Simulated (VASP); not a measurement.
The system is CsAs2.

```xyz
3
Lattice="0.0000 3.6499 3.6499 3.6499 0.0000 3.6499 3.6499 3.6499 0.0000" Properties=species:S:1:pos:R:3 pbc="T T T"
Cs    0.0000    0.0000    0.0000
As    1.8250    1.8250    1.8250
As    5.4749    5.4749    5.4749
```

The cell was generated, and may not be a known phase.

| Property | Result |
| --- | --- |
| Program | VASP 6.6.1 |
| Task | relaxation of cell and atoms |
| Functional | PBE |
| Potentials or basis | VASP PAW PBE potentials, release 64 (Cs_sv, As) |
| Cutoff | 500 eV |
| k mesh | 4 × 4 × 4 |
| Occupations | gaussian, width 0.1 eV |
| Spin | no spin polarisation |

At the start: pressure 3.7 GPa; volume 32.42 Å³/atom.

Q: How do energy, volume and symmetry change on relaxing?

A: Over 3 steps the energy falls by 50.9 meV/atom and the volume is 37.89 Å³/atom (+16.9 %); space group Fm-3m (No. 225, to 0.1 Å) before and after.

Step by step:
| step | energy change (eV) | largest force (eV/Å) | pressure (GPa) | volume (Å³) |
| --- | --- | --- | --- | --- |
| 1 | 0.0000 | 0.0000 | 3.67 | 97.25 |
| 2 | -0.1420 | 0.0000 | 0.81 | 108.08 |
| 3 | -0.1528 | 0.0000 | -0.14 | 113.66 |

Final structure:
```
Cs As
1.0
     0.00000    3.84462    3.84462
     3.84462    0.00000    3.84462
     3.84462    3.84462    0.00000
Cs As
1 2
Direct
  0.00000 0.00000 0.00000
  0.25000 0.25000 0.25000
  0.75000 0.75000 0.75000
```

Caveat: the k points lie up to 0.35 Å⁻¹ apart in the final cell, too coarse for converged energies and pressures of a metal; the volume moved by over 15 % at a fixed basis, so the end points are rough; an odd number of electrons without spin polarisation forces a metal; a magnetic or distorted state may lie lower.

The PBE cell relaxation behind this (3 atoms in its input) needed 1.8 min on one MPI rank of Intel Xeon 8481C. Command: `mpirun -np 1 vasp_std > vasp.out`. The host was shared, so the time is rough.
